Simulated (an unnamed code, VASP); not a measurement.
Two plane-wave programs on Sr2Ca

```
CELL_PARAMETERS angstrom
5.55611 0.00000 0.00000
-2.77805 4.81173 0.00000
0.00000 0.00000 3.53197
ATOMIC_POSITIONS crystal
Sr 0.33333 0.66667 0.50000
Sr 0.66667 0.33333 0.50000
Ca 0.00000 0.00000 0.00000
```

Alike in both runs: task relaxation of cell and atoms; functional PBE; k mesh 6 × 6 × 6; occupations gaussian, width 0.1 eV; no spin polarisation.

```csv
,VASP,unnamed code
version,VASP 6.6.1,unnamed code
potentials or method,"VASP PAW PBE potentials, release 64 (Sr_sv, Ca_sv), cutoff 600 eV","scalar-relativistic, plane waves, PAW"
valence electrons in the cell,30,30
```

VASP gave:

* gap on the k mesh at the Fermi level, each at its own relaxed structure (eV): none
* relaxed volume (Å³/atom): 50.52
* relaxed cell length with the largest relative difference (Å): 6.665

Task: Estimate the unnamed code's values.

Result: gap on the k mesh at the Fermi level, each at its own relaxed structure (eV): none; relaxed volume (Å³/atom): 50.05; relaxed cell length with the largest relative difference (Å): 6.641.

A gap of «none» marks a metal or a gap that the smearing closes.

Noted on VASP's run: the volume moved by over 15 %.

Cost of the runs:

|  | VASP | unnamed code |
| --- | --- | --- |
| wall time | not given | 28 s |
| run on | 1 core | 1 thread |
| processor | AMD EPYC 9R45 (Zen 5) | Arm Neoverse V2 |
| launch command | `mpirun -np 1 vasp_std > vasp.out` | `dft run input.yaml --threads 1 --pin off --max-ram 2560MiB --backend cpu --events-out ev --progress --plain --runs-dir out` |

Each time is that of a single run on a host shared with other jobs, which can slow it. The unnamed code's time covers its whole relaxation, of 8 steps. The unnamed code was a development build. These times show the scale of the cost.
